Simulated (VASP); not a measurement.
# Ni (Pm-3m) in VASP: a series of runs

The runs below take Ni through single point, with PBE.

Program: VASP 6.6.1. These are calculated values, not measurements. Logs are shortened: lines on timing, memory, paths and dates and some standing lists are left out, and cuts for length are marked.

## (1) The cell of the first run

The structure is cubic, space group Pm-3m (No. 221). The conventional cell has a = 2.325 Å, b = 2.325 Å, c = 2.325 Å, α = 90.00°, β = 90.00°, γ = 90.00°. Within 3.1 Å of Ni (site symmetry m-3m) lie 6 Ni at 2.32 Å.

This isn't the form of Ni at room conditions, which is fcc.

## (2) Single point, PBE

Contents of INCAR:

```
PREC     = Accurate       # precision mode
ENCUT    = 520            # plane-wave cutoff, eV
EDIFF    = 1E-6           # SCF threshold, eV
ISMEAR   = -1             # smearing method
SIGMA    = 0.06122561905347299 # smearing width, eV
LREAL    = False          # projectors in reciprocal space
LASPH    = True           # aspherical terms in the spheres
NELM     = 60             # most SCF steps
ALGO     = Normal         # electronic algorithm
ISIF     = 2              # what is computed and relaxed
LWAVE    = False          # write WAVECAR
LCHARG   = True           # write CHGCAR
GGA      = PE             # functional
LELF     = True           # ELF
LVHAR    = True         
NBANDS   = 11             # bands
```

Contents of KPOINTS:

```
regular mesh
0
Gamma
  46 46 46
```

Contents of POSCAR:

```
Ni
1.0
    2.3248255930      0.0000000000      0.0000000000
    0.0000000000      2.3248255930      0.0000000000
    0.0000000000      0.0000000000      2.3248255930
Ni
1
Direct
    0.0000000000      0.0000000000      0.0000000000
```

Potentials or basis: VASP PAW PBE potentials, release 64 (Ni).

Started as:

```
> cat potpaw_PBE.64/Ni/POTCAR > POTCAR
> mpirun -np 1 vasp_std > vasp.out
```

OUTCAR:

```text
PREC = Accurate
   ENCUT = 520
   EDIFF = 1E-6
   ISMEAR = -1
   LREAL = False
   LASPH = True
   NELM = 60
   ISIF = 2
   GGA = PE

 ion  position               nearest neighbor table
   1  0.000  0.000  0.000-

  LATTYP: Found a simple cubic cell.
 ALAT       =     2.3248255930

  Lattice vectors:

 A1 = (   2.3248255930,   0.0000000000,   0.0000000000)
 A2 = (   0.0000000000,   2.3248255930,   0.0000000000)
 A3 = (   0.0000000000,   0.0000000000,   2.3248255930)

Analysis of symmetry for initial positions (statically):
=====================================================================
 Subroutine PRICEL returns:
 Original cell was already a primitive cell.

 Routine SETGRP: Setting up the symmetry group for a
 simple cubic supercell.

 Subroutine GETGRP returns: Found 48 space group operations
 (whereof 48 operations were pure point group operations)
 out of a pool of 48 trial point group operations.

The static configuration has the point symmetry O_h .

Analysis of symmetry for dynamics (positions and initial velocities):
=====================================================================
 Subroutine PRICEL returns:
 Original cell was already a primitive cell.

 Routine SETGRP: Setting up the symmetry group for a
 simple cubic supercell.

 Subroutine GETGRP returns: Found 48 space group operations
 (whereof 48 operations were pure point group operations)
 out of a pool of 48 trial point group operations.

The dynamic configuration has the point symmetry O_h .

 Subroutine INISYM returns: Found 48 space group operations
 (whereof 48 operations are pure point group operations),
 and found     1 'primitive' translations

----------------------------------------------------------------------------------------

                                     Primitive cell

  volume of cell :      12.5653

  direct lattice vectors                    reciprocal lattice vectors
     2.324825593  0.000000000  0.000000000     0.430139793  0.000000000  0.000000000
     0.000000000  2.324825593  0.000000000     0.000000000  0.430139793  0.000000000
     0.000000000  0.000000000  2.324825593     0.000000000  0.000000000  0.430139793

  length of vectors
     2.324825593  2.324825593  2.324825593     0.430139793  0.430139793  0.430139793

  position of ions in fractional coordinates (direct lattice)
     0.000000000  0.000000000  0.000000000

  ion indices of the primitive-cell ions
   primitive index   ion index
                 1           1

----------------------------------------------------------------------------------------

 KPOINTS: regular mesh

Automatic generation of k-mesh.
 Grid dimensions read from file:
 generate k-points for:   46   46   46

 Generating k-lattice:

  Cartesian coordinates                     Fractional coordinates (reciprocal lattice)
     0.009350865  0.000000000  0.000000000     0.021739130  0.000000000  0.000000000
     0.000000000  0.009350865  0.000000000     0.000000000  0.021739130  0.000000000
     0.000000000  0.000000000  0.009350865     0.000000000  0.000000000  0.021739130

  Length of vectors
     0.009350865  0.009350865  0.009350865

  Shift w.r.t. Gamma in fractional coordinates (k-lattice)
     0.000000000  0.000000000  0.000000000

 Subroutine IBZKPT returns following result:
 ===========================================

 Found   2600 irreducible k-points:

 Following reciprocal coordinates:
            Coordinates               Weight
  0.000000  0.000000  0.000000      1.000000
  0.021739  0.000000  0.000000      6.000000
  0.043478  0.000000  0.000000      6.000000
  0.065217  0.000000  0.000000      6.000000
  0.086957  0.000000  0.000000      6.000000
  0.108696  0.000000  0.000000      6.000000
[... 16 lines left out ...]
  0.478261  0.000000  0.000000      6.000000
  0.500000  0.000000  0.000000      3.000000
 [... further k-points ...]
   k-points           NKPTS =   2600   k-points in BZ     NKDIM =   2600   number of bands    NBANDS=     11
   number of dos      NEDOS =    301   number of ions     NIONS =      1
   total plane-waves  NPLWV =   5832
   dimension x,y,z NGX =    18 NGY =   18 NGZ =   18
   dimension x,y,z NGXF=    36 NGYF=   36 NGZF=   36
   ions per type =               1
   NGX,Y,Z   is equivalent  to a cutoff of  12.87, 12.87, 12.87 a.u.
   NGXF,Y,Z  is equivalent  to a cutoff of  25.74, 25.74, 25.74 a.u.
 SYSTEM =  unknown system
   PREC   = accura    normal or accurate (medium, high low for compatibility)
   ISTART =      0    job   : 0-new  1-cont  2-samecut
   ICHARG =      2    charge: 1-file 2-atom 10-const
   ISPIN  =      1    spin polarized calculation?
   LNONCOLLINEAR =      F non collinear calculations
   LSORBIT =      F    spin-orbit coupling
   LASPH  =      T    aspherical Exc in radial PAW
   ENCUT  =  520.0 eV  38.22 Ry    6.18 a.u.   4.32  4.32  4.32*2*pi/ulx,y,z
   NELM   =     60;   NELMIN=  2; NELMDL= -5     # of ELM steps
   EDIFF  = 0.1E-05   stopping-criterion for ELM
   LREAL  =      F    real-space projection
   EDIFFG = 0.1E-04   stopping-criterion for IOM
   NSW    =      0    number of steps for IOM
   IBRION =     -1    ionic relax: 0-MD 1-quasi-New 2-CG
   NFREE  =      0    steps in history (QN), initial steepest desc. (CG)
   ISIF   =      2    stress and relaxation
   ISYM   =      2    0-nonsym 1-usesym 2-fastsym
   POTIM  = 0.5000    time-step for ionic-motion
   TEBEG  =    0.0;   TEEND  =   0.0 temperature during run
   PSTRESS=    0.0 pullay stress
   NELECT =      10.0000    total number of electrons
   NUPDOWN=      -1.0000    fix difference up-down
   EMIN   =  10.00;   EMAX   =-10.00  energy-range for DOS
   EFERMI =   0.00;   METHOD = LEGACY
   ISMEAR =    -1;   SIGMA  =   0.06  broadening in eV -4-tet -1-fermi 0-gaus
   EFERMI_NEDOS =   21; number of points for ismear=-14 and -15
   IALGO  =     38    algorithm
   IMIX   =      4    mixing-type and parameters
     AMIX     =   0.40;   BMIX     =  1.00
     AMIX_MAG =   1.60;   BMIX_MAG =  1.00
  volume/ion in A,a.u.               =      12.57        84.79
  Fermi-wavevector in a.u.,A,eV,Ry     =   1.517112  2.866927 31.315582  2.301630
  Thomas-Fermi vector in A             =   2.626412
   LORBIT       =      0    0 simple, 1 ext, 2 COOP (PROOUT), +10 PAW based schemes
   GGA     = PE    functional components
   LHFCALC =     F    Hartree Fock is set to
   AEXX    =    0.0000 exact exchange contribution
   IVDW    =     0    specifies the selected vdW correction
   LEPSILON=     F    determine dielectric tensor
   LRPA    =     F    only Hartree local field effects (RPA)
 non-spin polarized calculation
  energy-cutoff  :      520.00
  volume of cell :       12.57
 maximum number of plane-waves:       356
 NGX is ok and might be reduce to    18
   NGX =  9   NGY =  9   NGZ =  9

 number of electron      10.0000019 magnetization

 Free energy of the ion-electron system (eV)
  ---------------------------------------------------
  ext. energy  EPLUGINS =         0.00000000
  ---------------------------------------------------
  free energy    TOTEN  =        -4.77258670 eV

  energy without entropy =       -4.74094897  energy(sigma->0) =       -4.75676784

 E-fermi :   7.4120     XC(G=0): -12.3242

 val. band max:        7.4118954766   @ k =   0.4565   0.1304   0.0000
 cond. band min:       7.4120174721   @ k =   0.1739   0.0652   0.0652
 fundamental gap:      0.0001219955
 Fermi energy:         7.4119783824

 k-point     1 :       0.0000    0.0000    0.0000
  band No.  band energies     occupation
      1      -0.4932      2.00000
      2       4.1400      2.00000
      3       4.1400      2.00000
      4       7.4781      0.50714
      5       7.4781      0.50714
      6       7.4781      0.50714
      7      26.9804      0.00000
      8      26.9804      0.00000
      9      26.9804      0.00000
     10      30.7982      0.00000
     11      30.7982      0.00000

 k-point     2 :       0.0217    0.0000    0.0000
  band No.  band energies     occupation
      1      -0.4791      2.00000
      2       4.1420      2.00000
      3       4.1463      2.00000
      4       7.4727      0.54112
      5       7.4727      0.54112
      6       7.4785      0.50450
      7      26.7304      0.00000
      8      26.9995      0.00000
      9      26.9995      0.00000
     10      30.8015      0.00000
     11      31.0021      0.00000

 k-point     3 :       0.0435    0.0000    0.0000
  band No.  band energies     occupation
      1      -0.4370      2.00000
      2       4.1478      2.00000
      3       4.1650      2.00000
      4       7.4567      0.65020
      5       7.4567      0.65020
      6       7.4798      0.49667
      7      26.1090      0.00000
      8      27.0567      0.00000
      9      27.0567      0.00000
     10      30.8112      0.00000
     11      31.4714      0.00000

 k-point     4 :       0.0652    0.0000    0.0000
  band No.  band energies     occupation
      1      -0.3671      2.00000
      2       4.1575      2.00000
      3       4.1960      2.00000
      4       7.4305      0.84997
      5       7.4305      0.84997
      6       7.4819      0.48398
      7      25.3037      0.00000
      8      27.1515      0.00000
      9      27.1515      0.00000
     10      30.8274      0.00000
     11      31.9861      0.00000

 k-point     5 :       0.0870    0.0000    0.0000
  band No.  band energies     occupation
      1      -0.2697      2.00000
      2       4.1708      2.00000
      3       4.2389      2.00000
      4       7.3947      1.14044
      5       7.3947      1.14043
      6       7.4848      0.46691
      7      24.4179      0.00000
      8      27.2835      0.00000
      9      27.2835      0.00000
     10      30.8501      0.00000
     11      32.4201      0.00000
[... 211 lines left out ...]
 k-point    21 :       0.4348    0.0000    0.0000
  band No.  band energies     occupation
      1       3.4708      2.00000
      2       4.5584      2.00000
      3       6.1712      2.00000
      4       6.4655      2.00000
      5       6.4655      2.00000
      6       7.5667      0.14803
      7      11.9581      0.00000
      8      31.8948      0.00000
      9      33.3459      0.00000
     10      33.3459      0.00000
     11      34.1402      0.00000

 k-point    22 :       0.4565    0.0000    0.0000
  band No.  band energies     occupation
      1       3.6022      2.00000
      2       4.5687      2.00000
      3       6.3163      2.00000
      4       6.4433      2.00000
      5       6.4433      2.00000
      6       7.5688      0.14336
      7      11.6001      0.00000
      8      31.9427      0.00000
      9      33.8149      0.00000
     10      33.8149      0.00000
     11      34.1670      0.00000

 k-point    23 :       0.4783    0.0000    0.0000
  band No.  band energies     occupation
      1       3.6823      2.00000
      2       4.5750      2.00000
      3       6.4175      2.00000
      4       6.4299      2.00000
      5       6.4299      2.00000
      6       7.5701      0.14059
      7      11.3703      0.00000
      8      31.9730      0.00000
      9      34.1834      0.00000
     10      34.1856      0.00000
     11      34.1856      0.00000

 k-point    24 :       0.5000    0.0000    0.0000
  band No.  band energies     occupation
      1       3.7091      2.00000
      2       4.5771      2.00000
      3       6.4254      2.00000
      4       6.4254      2.00000
      5       6.4541      2.00000
      6       7.5705      0.13968
      7      11.2906      0.00000
      8      31.9834      0.00000
      9      34.1889      0.00000
     10      34.3377      0.00000
     11      34.3377      0.00000

 [... further k-points ...]

------------------------ aborting loop because EDIFF is reached ----------------------------------------

  FORCE on cell =-STRESS in cart. coord.  units (eV):
  Direction    XX          YY          ZZ          XY          YZ          ZX
  --------------------------------------------------------------------------------------
  -------------------------------------------------------------------------------------
  Total       -0.0085648     -0.0085648     -0.0085648      0.0000000      0.0000000      0.0000000
  in kB       -1.0920846     -1.0920846     -1.0920846      0.0000000      0.0000000      0.0000000
  external PRESSURE =      -1.0920846 kB  Pullay stress =       0.0000000 kB

 VOLUME and BASIS-vectors are now :
 -----------------------------------------------------------------------------
  energy-cutoff  :      520.00
  volume of cell :       12.57
      direct lattice vectors                 reciprocal lattice vectors
     2.324825593  0.000000000  0.000000000     0.430139793  0.000000000  0.000000000
     0.000000000  2.324825593  0.000000000     0.000000000  0.430139793  0.000000000
     0.000000000  0.000000000  2.324825593     0.000000000  0.000000000  0.430139793

 POSITION                                       TOTAL-FORCE (eV/Angst)
 -----------------------------------------------------------------------------------
      0.00000      0.00000      0.00000         0.000000      0.000000      0.000000
 -----------------------------------------------------------------------------------
    total drift:                               -0.000000      0.000000      0.000000

  FREE ENERGIE OF THE ION-ELECTRON SYSTEM (eV)
  ---------------------------------------------------
  free  energy   TOTEN  =        -4.7725867030 eV

  energy  without entropy=       -4.7409489718  energy(sigma->0) =       -4.75676784
```

Wall time 3.6 min (1 thread of Intel Xeon Platinum 8259CL at 2.50GHz (Skylake/Cascade Lake), shared host); peak memory 0.44 GiB.

Results:

```
Free energy            : -4.7726 eV
Pressure               : -0.1 GPa
Band gap on the k mesh : zero (bands 5 and 6 overlap by 1.28 eV)
```

Caveat: the run has no spin polarisation. Spin polarisation is off, so any magnetic state and its effect on volume and gap are missing.

## (3) Single point, PBE

This run uses another cell than the first one, of 12.82 Å³/atom.

Contents of INCAR:

```
SYSTEM = Ni
ALGO = Normal
EDIFF = 1E-7
ENCUT = 520
GGA = PE
ISIF = 2
ISMEAR = -1
LASPH = .TRUE.
LCHARG = .FALSE.
LREAL = .FALSE.
LWAVE = .FALSE.
NBANDS = 11
NELM = 100
PREC = Accurate
SIGMA = 0.06122561905347299
```

Contents of KPOINTS:

```
k-points
0
G
  46 46 46
  0 0 0
```

Contents of POSCAR:

```
Ni
1.0
    2.3402222376      0.0000000000      0.0000000000
    0.0000000000      2.3402222376      0.0000000000
    0.0000000000      0.0000000000      2.3402222376
Ni
1
Direct
    0.0000000000      0.0000000000      0.0000000000
```

Potentials or basis: VASP PAW PBE potentials, release 64 (Ni).

Started as:

```
> cat potpaw_PBE.64/Ni/POTCAR > POTCAR
> mpirun -np 1 vasp_std > vasp.out
```

Wall time 3.3 min (1 thread of Intel Xeon Platinum 8259CL at 2.50GHz (Skylake/Cascade Lake), shared host); peak memory 0.45 GiB.

The run converged. Its results:

```
Free energy            : -4.7702 eV
Pressure               : -2.9 GPa
Band gap on the k mesh : zero (bands 5 and 6 overlap by 1.24 eV)
```

Levels at points of the mesh, in eV from the Fermi level:
```
           k point  band 2  band 3  band 4  band 5  band 6  band 7  band 8  band 9
(0.00, 0.00, 0.00)   -3.18   -3.18    0.06    0.06    0.06   19.33   19.33   19.33
(0.50, 0.00, 0.00)   -2.76   -0.96   -0.96   -0.90    0.15    3.78   24.38   26.49
(0.50, 0.50, 0.00)   -2.44   -0.75   -0.75    0.75    5.25    5.25   11.21   11.34
(0.50, 0.50, 0.50)   -2.83   -2.83    0.80    0.80   11.73   11.73   11.73   13.85
```

Caveat: the run has no spin polarisation. Spin polarisation is off, so any magnetic state and its effect on volume and gap are missing.

(Part 1 of 2 ends here.)
